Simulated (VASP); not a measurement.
A run of VASP 6.6.1:

The input INCAR:

```
SYSTEM = Ti
  ALGO = Normal
  EDIFF = 1E-6
  ENCUT = 500
  GGA = PE
  GGA_COMPAT = .False.
  ISIF = 2
  ISMEAR = 0
  LASPH = .True.
  LCHARG = .False.
  LREAL = .False.
  LWAVE = .False.
  NBANDS = 19
  NELM = 120
  PREC = Accurate
  SIGMA = 0.15
```

The input KPOINTS:

```
k-points
0
Gamma
  24 24 14
  0 0 0
```

Contents of POSCAR:

```
Ti
1.0
    2.9384580613      0.0000000000      0.0000000000
   -1.4692290306      2.5447793290      0.0000000000
    0.0000000000      0.0000000000      4.6506340146
Ti
2
Direct
    0.3333333333      0.6666666667      0.2274224332
    0.6666666667      0.3333333333      0.7725775668
```

Potentials or basis: VASP PAW PBE potentials, release 64 (Ti_sv).

The run is started by

```sh
$ cat potpaw_PBE.64/Ti_sv/POTCAR > POTCAR
$ mpirun -np 1 vasp_std > vasp.out
```

Hardware: 1 thread of Oxide Virtual Turin-like Processor, on a shared host.

Q: How long does it take, and how much memory?

A: It took 8.4 min on 1 thread of Oxide Virtual Turin-like Processor (shared host), peak memory 0.44 GiB. Counts: scf iterations 13, k points 776.
